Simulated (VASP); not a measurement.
Here is a VASP 6.6.1 calculation.

Contents of INCAR:

```
ALGO = Normal ; DIPOL = 0.5 0.5 0.395
EDIFF = 1E-6 ; ENCUT = 400
GGA = PS ; GGA_COMPAT = F
IDIPOL = 3 ; ISIF = 2
ISMEAR = 1 ; IVDW = 12
LASPH = T ; LCHARG = F
LDIPOL = T ; LREAL = F
LWAVE = F ; NBANDS = 38
NELM = 120 ; NELMDL = -8
PREC = Accurate ; SIGMA = 0.1
```

The input KPOINTS:

```
k-points
0
Gamma
  9 9 1
```

File POSCAR:

```
Al
1.0
    0.0000000285      5.4106619145      0.0000000000
   -4.6857706835     -2.7053309326      0.0000000000
    0.0000000000      0.0000000000     26.9020495396
Al
16
Direct
    0.0000000000      0.0000000000      0.2602032232
    0.0000000000      0.5000000000      0.2602032232
    0.5000000000      1.0000000000      0.2602032232
    0.5000000000      0.5000000000      0.2602032232
    0.3328605726      0.1669325584      0.3502149079
    0.3330674416      0.6659280142      0.3502149079
    0.8340719858      0.1671394274      0.3502149079
    0.8333333333      0.6666666667      0.3509686778
    0.6658860933      0.3314125596      0.4389215792
    0.6655264664      0.8341139067      0.4389215792
    0.1666666667      0.3333333333      0.4393141110
    0.1685874404      0.8344735336      0.4389215792
    0.0006600318      0.5007842730      0.5269942383
   -0.0007842730     -0.0001242412      0.5269942383
    0.5001242412      0.4993399682      0.5269942383
    0.5000000000      0.0000000000      0.5358608800
```

Potentials or basis: VASP PAW PBE potentials, release 64 (Al).

Run with:

```bash
$ cat potpaw_PBE.64/Al/POTCAR > POTCAR
$ mpirun -np 1 vasp_std > vasp.out
```

Question: What does it give for the dispersion energy per atom?

Answer: -0.249 eV.

Question: Predict the largest force.

Answer: 0.293 eV/Å.

Question: Predict the band gap on the k mesh.

Answer: Zero (bands 24 and 25 overlap by 1.25 eV).

Forces in eV/Å, atoms in the order of the input:
```
Al   0.013  0.000  0.040
Al  -0.007 -0.011  0.040
Al   0.000  0.000  0.033
Al  -0.006  0.011  0.040
Al   0.012  0.027 -0.016
Al  -0.029 -0.003 -0.016
Al   0.017 -0.024 -0.016
Al   0.000  0.000 -0.059
Al   0.018 -0.003  0.027
Al  -0.012 -0.014  0.027
Al   0.000  0.000 -0.136
Al  -0.007  0.017  0.027
Al   0.013 -0.012  0.100
Al   0.004  0.017  0.100
Al  -0.017 -0.005  0.100
Al   0.000  0.000 -0.293
```

Caveat: the PAW data sets were made with another functional, which shifts forces and pressure a little.

Cost: the PBEsol+D3(BJ) single point behind this (16 atoms in its input) took 9.2 min of wall time on one MPI rank of Intel Xeon (Emerald Rapids). The host was shared with other jobs, which can slow a run.
